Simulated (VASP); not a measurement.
Cr:

```xyz
1
Lattice="-1.4243 1.4243 1.4243 1.4243 -1.4243 1.4243 1.4243 1.4243 -1.4243" Properties=species:S:1:pos:R:3 pbc="T T T"
Cr    0.0000    0.0000    0.0000
```

Base run:

- Program: VASP 6.6.1
- Functional: PBE
- Potentials or basis: VASP PAW PBE potentials, release 64 (Cr_pv)
- Cutoff: 500 eV
- k mesh: 15 × 15 × 15
- Occupations: gaussian, width 1 eV
- Spin: no spin polarisation

Its results: band gap on the k mesh zero (bands 6 and 7 overlap by 3.24 eV); pressure 3.7 GPa.

The run is repeated on the same cell with these changes: occupations from gaussian, width 1 eV to gaussian, width 0.3 eV. What comes out?

Band gap on the k mesh zero (bands 6 and 7 overlap by 3.22 eV); pressure -0.6 GPa.

Caveats: so wide a smearing shifts energies and pressures; an empty level that is flat over the whole mesh can mark a ghost state of the potentials, or a narrow d or f band; the run has no spin polarisation; the cell stands under pressure (at least some runs).

Of two timed runs behind this (PBE single point), the shorter took 11 s of wall time and the longer 12 s, on one MPI rank of Intel Xeon 8481C. Launch command: `mpirun -np 1 vasp_std > vasp.out`. The machines were shared with other jobs, which can slow a run.
